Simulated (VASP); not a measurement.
Here is a VASP 6.6.1 calculation.

The input INCAR:

```
PREC     = Accurate       # precision mode
ENCUT    = 520            # plane-wave cutoff, eV
EDIFF    = 1E-6           # SCF threshold, eV
ISMEAR   = 0              # smearing method
SIGMA    = 0.1            # smearing width, eV
LREAL    = F              # projectors in reciprocal space
LASPH    = T              # aspherical terms in the spheres
NELM     = 80             # most SCF steps
ALGO     = Fast           # electronic algorithm
ISIF     = 2              # what is computed and relaxed
LWAVE    = F              # write WAVECAR
LCHARG   = F              # write CHGCAR
GGA      = PE             # functional
NBANDS   = 20             # bands
```

File KPOINTS:

```
regular mesh
0
Gamma
  12 8 8
```

File POSCAR:

```
K
1.0
    4.6326088813      0.1878171889      0.0387619112
   -0.2639890055      6.9324522992      0.0395438496
   -1.6659774967     -3.5955686754      6.8491427282
K
3
Direct
    0.4854494799      0.2551442601      0.4648966450
    0.8235910852      0.5888618854      0.1315929072
    0.1528578993      0.9217473212      0.7980106608
```

Potentials or basis: VASP PAW PBE potentials, release 64 (K_sv).

Launch:

```sh
$ cat potpaw_PBE.64/K_sv/POTCAR > POTCAR
$ mpirun -np 1 vasp_std > vasp.out
```

What does it give for the pressure?

0.0 GPa.

Forces in eV/Å, atoms in the order of the input:
```
K    0.002  0.001  0.000
K   -0.003 -0.001  0.000
K    0.001  0.000  0.001
```

The PBE single point behind this (3 atoms in its input) took 32 min of wall time on one MPI rank of Intel Xeon Platinum 8375C (Ice Lake). The host was shared with other jobs.
